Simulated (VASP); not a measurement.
Sr: electric field gradients with PBE

Sr:

```xyz
2
Lattice="0.0000 4.7441 4.7441 4.7441 0.0000 4.7441 4.7441 4.7441 0.0000" Properties=species:S:1:pos:R:3 pbc="T T T"
Sr    0.0000    0.0000    0.0000
Sr    2.3721    2.3721    2.3721
```

This cell differs from its parent crystal: volume scaled by 0.96.

| Item | Value |
| --- | --- |
| Program | VASP 6.6.1 |
| Task | electric field gradients |
| Functional | PBE |
| Potentials or basis | VASP PAW PBE potentials, release 64 (Sr_sv) |
| Cutoff | 520 eV |
| k mesh | 11 × 11 × 11 |
| Occupations | fermi-dirac, width 0.08 eV |
| Spin | no spin polarisation |
| Dipole correction | no |
| Further INCAR settings | ALGO = Normal; EDIFF = 1e-08; NBANDS = 17 |

```
Pressure               : 0.1 GPa
Band gap on the k mesh : zero (band 10 reaches 0.42 eV, above the bottom of band 11 at -0.34 eV)
```

Levels at points of the mesh, in eV from the Fermi level:
```
           k point  band 8  band 9  band 10  band 11  band 12  band 13
(0.00, 0.00, 0.00)  -19.52   -2.70     0.66     0.66     0.66     0.87
```

Wall time 3.2 min on 1 thread of Intel(R) Xeon(R) Platinum 8124M CPU @ 3.00GHz (Skylake/Cascade Lake), on a shared host, peak memory 0.44 GiB.

Caveat: without QUAD_EFG the Cq values of the log hold for a quadrupole moment of 1 mb, not for the nuclei.
